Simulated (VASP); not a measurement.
# Sr2B2C (P-3m1) in VASP: relaxation of cell and atoms with PBE

Aim: the relaxation of cell and atoms of Sr2B2C with PBE.

All numbers are computed with VASP 6.6.1; they aren't measurements. Logs are shortened: lines on timing, memory, paths and dates and some standing lists are left out, and cuts for length are marked.

## Step 1: The cell of the first run

It takes space group P-3m1 (No. 164, trigonal). Conventional cell: a = 4.670 Å, b = 4.670 Å, c = 5.356 Å, α = 90.00°, β = 90.00°, γ = 120.00°. Sr (site symmetry 3m) has 6 B at 2.76 to 3.29 Å and 3 C at 3.06 Å and 3 Sr at 3.65 Å within 3.7 Å. Within 1.7 Å of B (site symmetry 3m) lie 1 B at 1.30 Å. Within 2.7 Å of C (site symmetry -3m) lie 2 B at 2.03 Å.

The cell was built from a structure type or drawn by symmetry, and may not be a known phase.

## Step 2: Relaxation of cell and atoms, PBE

Input file INCAR:

```
  PREC = Accurate
  ENCUT = 600
  EDIFF = 1E-6
  ISMEAR = 0
  SIGMA = 0.1
  LREAL = F
  LASPH = T
  NELM = 100
  ALGO = Normal
  ISIF = 3
  LWAVE = F
  LCHARG = F
  GGA = PE
  IBRION = 2
  NSW = 90
  EDIFFG = -0.04
```

Input file KPOINTS:

```
regular mesh
0
Gamma
  6 6 4
```

Input file POSCAR:

```
Sr2B2C
1.0
    4.6702551100      0.0000000000      0.0000000000
   -2.3351275500      4.0445595600      0.0000000000
    0.0000000000      0.0000000000      5.3557737100
Sr B C
2 2 1
Direct
    0.3333333300      0.6666666700      0.7298430200
    0.6666666700      0.3333333300      0.2701569800
    0.0000000000      0.0000000000      0.6217950000
    0.0000000000      0.0000000000      0.3782050000
    0.0000000000      0.0000000000      0.0000000000
```

Potentials or basis: VASP PAW PBE potentials, release 64 (Sr_sv, B, C).

Started as:

```console
$ cat potpaw_PBE.64/Sr_sv/POTCAR potpaw_PBE.64/B/POTCAR potpaw_PBE.64/C/POTCAR > POTCAR
$ mpirun -np 1 vasp_std > vasp.out
```

OUTCAR:

```text
PREC = Accurate
   ENCUT = 600
   EDIFF = 1E-6
   ISMEAR = 0
   LREAL = F
   LASPH = T
   NELM = 100
   ISIF = 3
   GGA = PE
   IBRION = 2
   NSW = 90
   EDIFFG = -0.04

 ion  position               nearest neighbor table
   1  0.333  0.667  0.730-   3 2.76   3 2.76   3 2.76   5 3.06   5 3.06   5 3.06   4 3.29   4 3.29
                             4 3.29   2 3.65   2 3.65   2 3.65   2 3.96   2 3.96   2 3.96
   2  0.667  0.333  0.270-   4 2.76   4 2.76   4 2.76   5 3.06   5 3.06   5 3.06   3 3.29   3 3.29
                             3 3.29   1 3.65   1 3.65   1 3.65   1 3.96   1 3.96   1 3.96
   3  0.000  0.000  0.622-   4 1.30   5 2.03   1 2.76   1 2.76   1 2.76   2 3.29   2 3.29   2 3.29

   4  0.000  0.000  0.378-   3 1.30   5 2.03   2 2.76   2 2.76   2 2.76   1 3.29   1 3.29   1 3.29

   5  0.000  0.000  0.000-   3 2.03   4 2.03   1 3.06   2 3.06   1 3.06   2 3.06   2 3.06   1 3.06

  LATTYP: Found a hexagonal cell.
 ALAT       =     4.6702551100
 C/A-ratio  =     1.1467839730

  Lattice vectors:

 A1 = (   4.6702551100,   0.0000000000,   0.0000000000)
 A2 = (  -2.3351275500,   4.0445595600,   0.0000000000)
 A3 = (   0.0000000000,   0.0000000000,   5.3557737100)

Analysis of symmetry for initial positions (statically):
=====================================================================
 Subroutine PRICEL returns:
 Original cell was already a primitive cell.

 Routine SETGRP: Setting up the symmetry group for a
 hexagonal supercell.

 Subroutine GETGRP returns: Found 12 space group operations
 (whereof 12 operations were pure point group operations)
 out of a pool of 24 trial point group operations.

The static configuration has the point symmetry D_3d.

Analysis of symmetry for dynamics (positions and initial velocities):
=====================================================================
 Subroutine PRICEL returns:
 Original cell was already a primitive cell.

 Routine SETGRP: Setting up the symmetry group for a
 hexagonal supercell.

 Subroutine GETGRP returns: Found 12 space group operations
 (whereof 12 operations were pure point group operations)
 out of a pool of 24 trial point group operations.

The dynamic configuration has the point symmetry D_3d.

 Subroutine INISYM returns: Found 12 space group operations
 (whereof 12 operations are pure point group operations),
 and found     1 'primitive' translations

----------------------------------------------------------------------------------------

                                     Primitive cell

  volume of cell :     101.1659

  direct lattice vectors                    reciprocal lattice vectors
     4.670255110  0.000000000  0.000000000     0.214121065  0.123622855  0.000000000
    -2.335127550  4.044559560  0.000000000     0.000000000  0.247245710  0.000000000
     0.000000000  0.000000000  5.355773710     0.000000000  0.000000000  0.186714386

  length of vectors
     4.670255110  4.670255101  5.355773710     0.247245710  0.247245710  0.186714386

  position of ions in fractional coordinates (direct lattice)
     0.333333330  0.666666670  0.729843020
     0.666666670  0.333333330  0.270156980
     0.000000000  0.000000000  0.621795000
     0.000000000  0.000000000  0.378205000
     0.000000000  0.000000000  0.000000000

  ion indices of the primitive-cell ions
   primitive index   ion index
                 1           1
                 2           2
                 3           3
                 4           4
                 5           5

----------------------------------------------------------------------------------------

 KPOINTS: regular mesh

Automatic generation of k-mesh.
 Grid dimensions read from file:
 generate k-points for:    6    6    4

 Generating k-lattice:

  Cartesian coordinates                     Fractional coordinates (reciprocal lattice)
     0.035686844  0.020603809  0.000000000     0.166666667  0.000000000  0.000000000
     0.000000000  0.041207618  0.000000000     0.000000000  0.166666667  0.000000000
     0.000000000  0.000000000  0.046678597     0.000000000  0.000000000  0.250000000

  Length of vectors
     0.041207618  0.041207618  0.046678597

  Shift w.r.t. Gamma in fractional coordinates (k-lattice)
     0.000000000  0.000000000  0.000000000

 Subroutine IBZKPT returns following result:
 ===========================================

 Found     24 irreducible k-points:

 Following reciprocal coordinates:
            Coordinates               Weight
  0.000000  0.000000  0.000000      1.000000
  0.166667  0.000000  0.000000      6.000000
  0.333333 -0.000000  0.000000      6.000000
  0.500000  0.000000  0.000000      3.000000
  0.166667  0.166667  0.000000      6.000000
  0.333333  0.166667  0.000000     12.000000
[... 16 lines left out ...]
  0.333333  0.166667  0.500000     12.000000
  0.333333  0.333333  0.500000      2.000000
   k-points           NKPTS =     24   k-points in BZ     NKDIM =     24   number of bands    NBANDS=     19
   number of dos      NEDOS =    301   number of ions     NIONS =      5
   total plane-waves  NPLWV =  76800
   dimension x,y,z NGX =    40 NGY =   40 NGZ =   48
   dimension x,y,z NGXF=    80 NGYF=   80 NGZF=   96
   ions per type =               2   2   1
   NGX,Y,Z   is equivalent  to a cutoff of  14.24, 14.24, 14.90 a.u.
   NGXF,Y,Z  is equivalent  to a cutoff of  28.48, 28.48, 29.80 a.u.
 SYSTEM =  unknown system
   PREC   = accura    normal or accurate (medium, high low for compatibility)
   ISTART =      0    job   : 0-new  1-cont  2-samecut
   ICHARG =      2    charge: 1-file 2-atom 10-const
   ISPIN  =      1    spin polarized calculation?
   LNONCOLLINEAR =      F non collinear calculations
   LSORBIT =      F    spin-orbit coupling
   LASPH  =      T    aspherical Exc in radial PAW
   ENCUT  =  600.0 eV  44.10 Ry    6.64 a.u.   9.33  9.33 10.70*2*pi/ulx,y,z
   NELM   =    100;   NELMIN=  2; NELMDL= -5     # of ELM steps
   EDIFF  = 0.1E-05   stopping-criterion for ELM
   LREAL  =      F    real-space projection
   EDIFFG = -.4E-01   stopping-criterion for IOM
   NSW    =     90    number of steps for IOM
   IBRION =      2    ionic relax: 0-MD 1-quasi-New 2-CG
   NFREE  =      1    steps in history (QN), initial steepest desc. (CG)
   ISIF   =      3    stress and relaxation
   ISYM   =      2    0-nonsym 1-usesym 2-fastsym
   POTIM  = 0.5000    time-step for ionic-motion
   TEBEG  =    0.0;   TEEND  =   0.0 temperature during run
   PSTRESS=    0.0 pullay stress
   NELECT =      30.0000    total number of electrons
   NUPDOWN=      -1.0000    fix difference up-down
   EMIN   =  10.00;   EMAX   =-10.00  energy-range for DOS
   EFERMI =   0.00;   METHOD = LEGACY
   ISMEAR =     0;   SIGMA  =   0.10  broadening in eV -4-tet -1-fermi 0-gaus
   EFERMI_NEDOS =   21; number of points for ismear=-14 and -15
   IALGO  =     38    algorithm
   IMIX   =      4    mixing-type and parameters
     AMIX     =   0.40;   BMIX     =  1.00
     AMIX_MAG =   1.60;   BMIX_MAG =  1.00
  volume/ion in A,a.u.               =      20.23       136.54
  Fermi-wavevector in a.u.,A,eV,Ry     =   1.091701  2.063017 16.215588  1.191812
  Thomas-Fermi vector in A             =   2.227952
   LORBIT       =      0    0 simple, 1 ext, 2 COOP (PROOUT), +10 PAW based schemes
   GGA     = PE    functional components
   LHFCALC =     F    Hartree Fock is set to
   AEXX    =    0.0000 exact exchange contribution
   IVDW    =     0    specifies the selected vdW correction
   LEPSILON=     F    determine dielectric tensor
   LRPA    =     F    only Hartree local field effects (RPA)
 conjugate gradient relaxation of ions
 non-spin polarized calculation
 Gauss-broadening in eV      SIGMA  =   0.10
  energy-cutoff  :      600.00
  volume of cell :      101.17
 maximum number of plane-waves:      3399
 NGX is ok and might be reduce to    40
   NGX = 19   NGY = 19   NGZ = 21

--------------------------------------- Ionic step        1  -------------------------------------------

 number of electron      30.0000000 magnetization

 Free energy of the ion-electron system (eV)
  ---------------------------------------------------
  ext. energy  EPLUGINS =         0.00000000
  ---------------------------------------------------
  free energy    TOTEN  =       -21.55022072 eV

  energy without entropy =      -21.54265530  energy(sigma->0) =      -21.54643801

------------------------ aborting loop because EDIFF is reached ----------------------------------------

  FORCE on cell =-STRESS in cart. coord.  units (eV):
  Direction    XX          YY          ZZ          XY          YZ          ZX
  --------------------------------------------------------------------------------------
  -------------------------------------------------------------------------------------
  Total       -0.2427673     -0.2427673     -2.2066432     -0.0000000     -0.0000000     -0.0000000
  in kB       -3.8447376     -3.8447376    -34.9468987     -0.0000000     -0.0000000     -0.0000000
  external PRESSURE =     -14.2121246 kB  Pullay stress =       0.0000000 kB
[... 65 lines left out ...]
--------------------------------------- Ionic step        3  -------------------------------------------

 number of electron      30.0000000 magnetization

 E-fermi :   3.5070     XC(G=0):  -9.2111

 val. band max:        3.4268544233   @ k =   0.3333   0.3333   0.0000
 cond. band min:       3.5091386600   @ k =   0.1667   0.1667   0.0000
 fundamental gap:      0.0822842367
 Fermi energy:         3.5069939189

 k-point     1 :       0.0000    0.0000    0.0000
  band No.  band energies     occupation
      1     -32.0985      2.00000
      2     -32.0208      2.00000
      3     -14.4625      2.00000
      4     -14.2026      2.00000
      5     -14.2026      2.00000
      6     -14.0346      2.00000
[... 549 lines left out ...]
  FREE ENERGIE OF THE ION-ELECTRON SYSTEM (eV)
  ---------------------------------------------------
  free  energy   TOTEN  =       -23.7881282104 eV

  energy  without entropy=      -23.7775384665  energy(sigma->0) =      -23.78283334

[... ionic steps 4 to 27 ...]

--------------------------------------- Ionic step       28  -------------------------------------------

 number of electron      30.0000000 magnetization

------------------------ aborting loop because EDIFF is reached ----------------------------------------
[... 73 lines left out ...]
--------------------------------------- Ionic step       30  -------------------------------------------

 number of electron      30.0000000 magnetization

 Free energy of the ion-electron system (eV)
  ---------------------------------------------------
  ext. energy  EPLUGINS =         0.00000000
  ---------------------------------------------------
  free energy    TOTEN  =       -26.36406667 eV

  energy without entropy =      -26.35764905  energy(sigma->0) =      -26.36085786

 E-fermi :   4.3327     XC(G=0):  -9.5022

 val. band max:        4.2869836274   @ k =   0.3333  -0.0000   0.0000
 cond. band min:       4.3812648058   @ k =   0.5000   0.0000   0.0000
 fundamental gap:      0.0942811783
 Fermi energy:         4.3326598077

 k-point     1 :       0.0000    0.0000    0.0000
  band No.  band energies     occupation
      1     -31.9407      2.00000
      2     -31.8032      2.00000
      3     -14.1920      2.00000
      4     -14.1262      2.00000
      5     -14.1262      2.00000
      6     -13.7778      2.00000
[... 549 lines left out ...]
  FREE ENERGIE OF THE ION-ELECTRON SYSTEM (eV)
  ---------------------------------------------------
  free  energy   TOTEN  =       -26.3640666739 eV

  energy  without entropy=      -26.3576490514  energy(sigma->0) =      -26.36085786

 reached required accuracy - stopping structural energy minimisation
```

Wall time 12 min (1 thread of AMD EPYC 9R45 (Zen 5), shared host); peak memory 0.27 GiB.

Results:

- Free energy: -26.3641 eV
- Relaxed volume: 18.46 Å³/atom
- Relaxed cell: a = 4.875 Å, b = 4.875 Å, c = 4.486 Å, α = 90.00°, β = 90.00°, γ = 120.00°
- Space group after relaxing (to 0.1 Å): P-3m1 (No. 164)
- Energy gained by relaxing: 962.8 meV/atom
- Ionic steps: 30
- Pressure after relaxing: 0.0 GPa
- Largest force after relaxing: 0.022 eV/Å
- Band gap on the k mesh: zero (bands 15 and 16 overlap by 0.42 eV)

Forces in eV/Å, atoms in the order of the input:
```
Sr   0.000  0.000  0.001
Sr   0.000  0.000 -0.001
B    0.000  0.000 -0.022
B    0.000  0.000  0.022
C    0.000  0.000  0.000
```

Step by step:
| step | energy change (eV) | largest force (eV/Å) | pressure (GPa) | volume (Å³) |
| --- | --- | --- | --- | --- |
| 1 | 0.0000 | 12.9061 | -1.42 | 101.17 |
| 2 | -1.3934 | 5.4119 | 4.62 | 98.55 |
| 3 | -2.2379 | 0.7412 | -10.31 | 99.89 |
| 4 | -1.0515 | 19.2312 | 28.63 | 81.64 |
| 5 | -3.4938 | 0.7943 | -8.01 | 95.29 |
| 6 | -4.0193 | 1.7695 | -4.57 | 92.50 |
| 7 | -4.2286 | 4.0632 | 1.80 | 89.09 |
| 8 | -4.2344 | 3.4439 | 0.14 | 89.83 |
| 9 | -4.4142 | 5.2857 | 2.26 | 89.50 |
| 10 | -4.6862 | 0.6242 | 0.27 | 89.66 |
| 11 | -4.6865 | 0.6209 | 0.30 | 89.66 |
| 12 | -4.7414 | 0.5304 | 1.79 | 89.97 |
| 13 | -4.7462 | 0.4774 | 2.47 | 90.09 |
| 14 | -4.7767 | 0.3502 | 1.57 | 91.61 |
| 15 | -4.7933 | 0.1456 | 0.15 | 94.11 |
| 16 | -4.7935 | 0.1671 | 0.30 | 93.84 |
| 17 | -4.8027 | 0.1636 | -0.56 | 93.99 |
| 18 | -4.8029 | 0.1631 | -0.68 | 94.01 |
| 19 | -4.8060 | 0.1532 | -0.46 | 93.53 |
| 20 | -4.8072 | 0.3171 | -0.23 | 93.02 |
| 21 | -4.8092 | 0.2294 | -0.09 | 92.69 |
| 22 | -4.8114 | 0.0916 | 0.35 | 91.71 |
| 23 | -4.8114 | 0.0947 | 0.31 | 91.79 |
| 24 | -4.8119 | 0.0847 | 0.24 | 91.87 |
| 25 | -4.8129 | 0.0614 | 0.03 | 92.09 |
| 26 | -4.8127 | 0.1338 | -0.42 | 92.55 |
| 27 | -4.8132 | 0.0944 | -0.18 | 92.30 |
| 28 | -4.8136 | 0.0299 | -0.13 | 92.32 |
| 29 | -4.8138 | 0.0596 | -0.06 | 92.34 |
| 30 | -4.8138 | 0.0217 | -0.02 | 92.32 |

Final structure:
```yaml
crystal:
  lattice:
    - [4.87484, 0.00000, 0.00000]
    - [-2.43742, 4.22174, 0.00000]
    - [0.00000, 0.00000, 4.48570]
  atoms:
    - { symbol: Sr, position: [0.33333, 0.66667, 0.77295] }
    - { symbol: Sr, position: [0.66667, 0.33333, 0.22705] }
    - { symbol: B, position: [0.00000, 0.00000, 0.67584] }
    - { symbol: B, position: [0.00000, 0.00000, 0.32416] }
    - { symbol: C, position: [0.00000, 0.00000, 0.00000] }
```

Levels at points of the mesh, in eV from the Fermi level:
```csv
k point,band 13,band 14,band 15,band 16,band 17,band 18
"(0.00, 0.00, 0.00)",-4.87,-1.02,-0.13,0.91,0.91,1.27
"(0.50, 0.00, 0.00)",-4.43,-1.13,0.05,0.07,1.62,1.68
"(0.00, 0.00, 0.50)",-4.02,-2.71,-2.71,0.60,1.30,2.33
"(0.50, 0.00, 0.50)",-3.59,-3.01,-2.23,1.42,1.46,2.00
```

Caveat: a cell axis changed by over 15 % at a fixed basis, so the end point is rough.
